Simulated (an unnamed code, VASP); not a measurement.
## Li2O in VASP and in the unnamed code

```
Li O
1.0
     0.00000    2.40290    2.40290
     2.40290    0.00000    2.40290
     2.40290    2.40290    0.00000
Li O
2 1
Direct
  0.25000 0.25000 0.25000
  0.75000 0.75000 0.75000
  0.00000 0.00000 0.00000
```

Alike in both runs: task single point; functional PBE; k mesh 8 × 8 × 8; occupations gaussian, width 0.02 eV; no spin polarisation.

|  | VASP | unnamed code |
| --- | --- | --- |
| version | VASP 6.6.1 | unnamed code |
| potentials or method | VASP PAW PBE potentials, release 64 (Li_sv, O), cutoff 750 eV | scalar-relativistic, plane waves, PAW |
| valence electrons in the cell | 12 | 12 |

```tsv
	VASP	unnamed code	unnamed code less VASP
gap on the k mesh at the Fermi level (eV)	4.45	4.44	-0.004
least direct gap on the mesh (eV)	4.45	4.44	-0.004
pressure (GPa)	-7.7	-7.3	+0.38
```
